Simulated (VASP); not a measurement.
# Tl (P6_3/mmc) in VASP: relaxation of cell and atoms with PBEsol

Aim: the relaxation of cell and atoms of Tl with PBEsol.

Program: VASP 6.6.1. These are calculated values, not measurements. Logs are shortened: lines on timing, memory, paths and dates and some standing lists are left out, and cuts for length are marked.

## Step 1: The cell of the first run

Symmetry: P6_3/mmc, No. 194, hexagonal system. Conventional cell: a = 3.509 Å, b = 3.509 Å, c = 11.266 Å, α = 90.00°, β = 90.00°, γ = 120.00°. Within 4.6 Å of Tl (site symmetry -3m) lie 12 Tl at 3.47 to 3.51 Å. Tl (site symmetry -6m2) has 12 Tl at 3.47 to 3.51 Å within 4.6 Å.

## Step 2: Relaxation of cell and atoms, PBEsol

The input, INCAR:

```
SYSTEM = Tl
PREC = Accurate ; ENCUT = 500
EDIFF = 1E-7 ; ISMEAR = 0
SIGMA = 0.1 ; LREAL = .FALSE.
LASPH = .TRUE. ; NELM = 120
ALGO = Normal ; ISIF = 3
LWAVE = .FALSE. ; LCHARG = .FALSE.
GGA = PS ; IBRION = 2
NSW = 100 ; EDIFFG = -0.01
GGA_COMPAT = .FALSE. ; NELMIN = 4
```

The input, KPOINTS:

```
regular mesh
0
G
  15 15 4
  0 0 0
```

The input, POSCAR:

```
Tl
1.0
    3.5086375776      0.0000000000      0.0000000000
   -1.7543187888      3.0385692748      0.0000000000
    0.0000000000      0.0000000000     11.2656046300
Tl
4
Direct
    0.0000000000      0.0000000000      0.0000000000
    0.3333333300      0.6666666700      0.2500000000
    0.0000000000      0.0000000000      0.5000000000
    0.6666666700      0.3333333300      0.7500000000
```

Potentials or basis: VASP PAW PBE potentials, release 64 (Tl_d).

Launch:

```console
$ cat potpaw_PBE.64/Tl_d/POTCAR > POTCAR
$ mpirun -np 1 vasp_std > vasp.out
```

OUTCAR:

```text
SYSTEM = Tl
   PREC = Accurate
   ENCUT = 500
   EDIFF = 1E-7
   ISMEAR = 0
   LREAL = .FALSE.
   LASPH = .TRUE.
   NELM = 120
   ISIF = 3
   GGA = PS
   IBRION = 2
   NSW = 100
   EDIFFG = -0.01
   NELMIN = 4

 ion  position               nearest neighbor table
   1  0.000  0.000  0.000-   2 3.47   4 3.47   2 3.47   4 3.47   4 3.47   2 3.47
   2  0.333  0.667  0.250-   1 3.47   3 3.47   1 3.47   3 3.47   1 3.47   3 3.47
   3  0.000  0.000  0.500-   2 3.47   4 3.47   2 3.47   4 3.47   4 3.47   2 3.47
   4  0.667  0.333  0.750-   1 3.47   3 3.47   1 3.47   3 3.47   1 3.47   3 3.47

  LATTYP: Found a hexagonal cell.
 ALAT       =     3.5086375776
 C/A-ratio  =     3.2108202631

  Lattice vectors:

 A1 = (   3.5086375776,   0.0000000000,   0.0000000000)
 A2 = (  -1.7543187888,   3.0385692748,   0.0000000000)
 A3 = (   0.0000000000,   0.0000000000,  11.2656046300)

Analysis of symmetry for initial positions (statically):
=====================================================================
 Subroutine PRICEL returns:
 Original cell was already a primitive cell.

 Routine SETGRP: Setting up the symmetry group for a
 hexagonal supercell.

 Subroutine GETGRP returns: Found 24 space group operations
 (whereof 12 operations were pure point group operations)
 out of a pool of 24 trial point group operations.

The static configuration has the point symmetry D_3d.
 The point group associated with its full space group is D_6h.

Analysis of symmetry for dynamics (positions and initial velocities):
=====================================================================
 Subroutine PRICEL returns:
 Original cell was already a primitive cell.

 Routine SETGRP: Setting up the symmetry group for a
 hexagonal supercell.

 Subroutine GETGRP returns: Found 24 space group operations
 (whereof 12 operations were pure point group operations)
 out of a pool of 24 trial point group operations.

The dynamic configuration has the point symmetry D_3d.
 The point group associated with its full space group is D_6h.

 Subroutine INISYM returns: Found 24 space group operations
 (whereof 12 operations are pure point group operations),
 and found     1 'primitive' translations

----------------------------------------------------------------------------------------

                                     Primitive cell

  volume of cell :     120.1053

  direct lattice vectors                    reciprocal lattice vectors
     3.508637578  0.000000000  0.000000000     0.285010913  0.164551127  0.000000000
    -1.754318789  3.038569275  0.000000000     0.000000000  0.329102255  0.000000000
     0.000000000  0.000000000 11.265604630     0.000000000  0.000000000  0.088765764

  length of vectors
     3.508637578  3.508637578 11.265604630     0.329102255  0.329102255  0.088765764

  position of ions in fractional coordinates (direct lattice)
     0.000000000  0.000000000  0.000000000
     0.333333330  0.666666670  0.250000000
     0.000000000  0.000000000  0.500000000
     0.666666670  0.333333330  0.750000000

  ion indices of the primitive-cell ions
   primitive index   ion index
                 1           1
                 2           2
                 3           3
                 4           4

----------------------------------------------------------------------------------------

 KPOINTS: regular mesh

Automatic generation of k-mesh.
 Grid dimensions read from file:
 generate k-points for:   15   15    4

 Generating k-lattice:

  Cartesian coordinates                     Fractional coordinates (reciprocal lattice)
     0.019000728  0.010970075  0.000000000     0.066666667  0.000000000  0.000000000
     0.000000000  0.021940150  0.000000000     0.000000000  0.066666667  0.000000000
     0.000000000  0.000000000  0.022191441     0.000000000  0.000000000  0.250000000

  Length of vectors
     0.021940150  0.021940150  0.022191441

  Shift w.r.t. Gamma in fractional coordinates (k-lattice)
     0.000000000  0.000000000  0.000000000

 Subroutine IBZKPT returns following result:
 ===========================================

 Found     81 irreducible k-points:

 Following reciprocal coordinates:
            Coordinates               Weight
  0.000000  0.000000  0.000000      1.000000
  0.066667 -0.000000  0.000000      6.000000
  0.133333 -0.000000  0.000000      6.000000
  0.200000 -0.000000  0.000000      6.000000
  0.266667 -0.000000  0.000000      6.000000
  0.333333 -0.000000  0.000000      6.000000
[... 16 lines left out ...]
  0.333333  0.200000  0.000000     12.000000
  0.400000  0.200000  0.000000      6.000000
 [... further k-points ...]
   k-points           NKPTS =     81   k-points in BZ     NKDIM =     81   number of bands    NBANDS=     31
   number of dos      NEDOS =    301   number of ions     NIONS =      4
   total plane-waves  NPLWV =  65856
   dimension x,y,z NGX =    28 NGY =   28 NGZ =   84
   dimension x,y,z NGXF=    56 NGYF=   56 NGZF=  168
   ions per type =               4
   NGX,Y,Z   is equivalent  to a cutoff of  13.27, 13.27, 12.40 a.u.
   NGXF,Y,Z  is equivalent  to a cutoff of  26.53, 26.53, 24.79 a.u.
 SYSTEM =  Tl
   PREC   = accura    normal or accurate (medium, high low for compatibility)
   ISTART =      0    job   : 0-new  1-cont  2-samecut
   ICHARG =      2    charge: 1-file 2-atom 10-const
   ISPIN  =      1    spin polarized calculation?
   LNONCOLLINEAR =      F non collinear calculations
   LSORBIT =      F    spin-orbit coupling
   LASPH  =      T    aspherical Exc in radial PAW
   ENCUT  =  500.0 eV  36.75 Ry    6.06 a.u.   6.40  6.40 20.54*2*pi/ulx,y,z
   NELM   =    120;   NELMIN=  4; NELMDL= -5     # of ELM steps
   EDIFF  = 0.1E-06   stopping-criterion for ELM
   LREAL  =      F    real-space projection
   EDIFFG = -.1E-01   stopping-criterion for IOM
   NSW    =    100    number of steps for IOM
   IBRION =      2    ionic relax: 0-MD 1-quasi-New 2-CG
   NFREE  =      1    steps in history (QN), initial steepest desc. (CG)
   ISIF   =      3    stress and relaxation
   ISYM   =      2    0-nonsym 1-usesym 2-fastsym
   POTIM  = 0.5000    time-step for ionic-motion
   TEBEG  =    0.0;   TEEND  =   0.0 temperature during run
   PSTRESS=    0.0 pullay stress
   NELECT =      52.0000    total number of electrons
   NUPDOWN=      -1.0000    fix difference up-down
   EMIN   =  10.00;   EMAX   =-10.00  energy-range for DOS
   EFERMI =   0.00;   METHOD = LEGACY
   ISMEAR =     0;   SIGMA  =   0.10  broadening in eV -4-tet -1-fermi 0-gaus
   EFERMI_NEDOS =   21; number of points for ismear=-14 and -15
   IALGO  =     38    algorithm
   IMIX   =      4    mixing-type and parameters
     AMIX     =   0.40;   BMIX     =  1.00
     AMIX_MAG =   1.60;   BMIX_MAG =  1.00
  volume/ion in A,a.u.               =      30.03       202.63
  Fermi-wavevector in a.u.,A,eV,Ry     =   1.238479  2.340385 20.869019  1.533830
  Thomas-Fermi vector in A             =   2.373002
   LORBIT       =      0    0 simple, 1 ext, 2 COOP (PROOUT), +10 PAW based schemes
   GGA     = PS    functional components
   LHFCALC =     F    Hartree Fock is set to
   AEXX    =    0.0000 exact exchange contribution
   IVDW    =     0    specifies the selected vdW correction
   LEPSILON=     F    determine dielectric tensor
   LRPA    =     F    only Hartree local field effects (RPA)
 conjugate gradient relaxation of ions
 non-spin polarized calculation
 Gauss-broadening in eV      SIGMA  =   0.10
  energy-cutoff  :      500.00
  volume of cell :      120.11
 maximum number of plane-waves:      3080
 NGX is ok and might be reduce to    28

--------------------------------------- Ionic step        1  -------------------------------------------

 number of electron      52.0000014 magnetization

 Free energy of the ion-electron system (eV)
  ---------------------------------------------------
  ext. energy  EPLUGINS =         0.00000000
  ---------------------------------------------------
  free energy    TOTEN  =       -10.43749112 eV

  energy without entropy =      -10.42820134  energy(sigma->0) =      -10.43284623

------------------------ aborting loop because EDIFF is reached ----------------------------------------

  FORCE on cell =-STRESS in cart. coord.  units (eV):
  Direction    XX          YY          ZZ          XY          YZ          ZX
  --------------------------------------------------------------------------------------
  -------------------------------------------------------------------------------------
  Total       -1.4669428     -1.4669428     -1.1761848      0.0000000      0.0000000     -0.0000000
  in kB      -19.5686831    -19.5686831    -15.6900381      0.0000000      0.0000000     -0.0000000
  external PRESSURE =     -18.2758014 kB  Pullay stress =       0.0000000 kB
[... 289 lines left out ...]
  energy  without entropy=      -10.4739003963  energy(sigma->0) =      -10.47780435

--------------------------------------- Ionic step        9  -------------------------------------------

 number of electron      52.0000007 magnetization

 Free energy of the ion-electron system (eV)
  ---------------------------------------------------
  ext. energy  EPLUGINS =         0.00000000
  ---------------------------------------------------
  free energy    TOTEN  =       -10.48174308 eV

  energy without entropy =      -10.47393851  energy(sigma->0) =      -10.47784080

 E-fermi :   6.4278     XC(G=0): -10.4072

 val. band max:        6.4183454685   @ k =   0.4667   0.0000   0.2500
 cond. band min:       6.4290423764   @ k =   0.2000  -0.0000   0.5000
 fundamental gap:      0.0106969079
 Fermi energy:         6.4277750544

 k-point     1 :       0.0000    0.0000    0.0000
  band No.  band energies     occupation
      1      -5.3106      2.00000
      2      -5.1914      2.00000
      3      -5.1754      2.00000
      4      -5.0954      2.00000
      5      -5.0879      2.00000
      6      -5.0879      2.00000
[... 805 lines left out ...]
     30       8.1004      0.00000
     31       8.7153      0.00000

 [... further k-points ...]

------------------------ aborting loop because EDIFF is reached ----------------------------------------

  FORCE on cell =-STRESS in cart. coord.  units (eV):
  Direction    XX          YY          ZZ          XY          YZ          ZX
  --------------------------------------------------------------------------------------
  -------------------------------------------------------------------------------------
  Total       -0.0357190     -0.0357190     -0.0363034      0.0000000      0.0000000     -0.0000000
  in kB       -0.5042473     -0.5042473     -0.5124976      0.0000000      0.0000000     -0.0000000
  external PRESSURE =      -0.5069974 kB  Pullay stress =       0.0000000 kB
[... 19 lines left out ...]
  FREE ENERGIE OF THE ION-ELECTRON SYSTEM (eV)
  ---------------------------------------------------
  free  energy   TOTEN  =       -10.4817430838 eV

  energy  without entropy=      -10.4739385068  energy(sigma->0) =      -10.47784080

 reached required accuracy - stopping structural energy minimisation
```

Wall time 27 min (1 thread of Oxide Virtual Turin-like, shared host); peak memory 0.35 GiB.

What came out:

* Free energy: -10.4817 eV
* Relaxed volume: 28.37 Å³/atom
* Relaxed cell: a = 3.416 Å, b = 3.416 Å, c = 11.230 Å, α = 90.00°, β = 90.00°, γ = 120.00°
* Space group after relaxing (to 0.1 Å): P6_3/mmc (No. 194)
* Energy gained by relaxing: 11.1 meV/atom
* Ionic steps: 9
* Pressure after relaxing: -0.1 GPa
* Band gap on the k mesh: zero (bands 26 and 27 overlap by 4.31 eV)

The path:
```csv
step,energy change (eV),largest force (eV/Å),pressure (GPa),volume (Å³)
1,0.0000,0.0000,-1.83,120.11
2,-0.0409,0.0000,-0.28,114.25
3,-0.0418,0.0000,0.02,113.32
4,-0.0418,0.0000,0.06,113.18
5,-0.0427,0.0000,0.06,113.17
6,-0.0442,0.0000,0.08,113.11
7,-0.0442,0.0000,0.08,113.10
8,-0.0442,0.0000,0.08,113.10
9,-0.0443,0.0000,-0.05,113.49
```

Final structure:
```yaml
crystal:
  lattice:
    - [3.41610, 0.00000, 0.00000]
    - [-1.70805, 2.95843, 0.00000]
    - [0.00000, 0.00000, 11.22988]
  atoms:
    - { symbol: Tl, position: [0.00000, 0.00000, 0.00000] }
    - { symbol: Tl, position: [0.33333, 0.66667, 0.25000] }
    - { symbol: Tl, position: [0.00000, 0.00000, 0.50000] }
    - { symbol: Tl, position: [0.66667, 0.33333, 0.75000] }
```

Caveat: the PAW data sets were made with another functional, which shifts forces and pressure a little; spin-orbit coupling is left out, which moves the levels of the heavy elements.
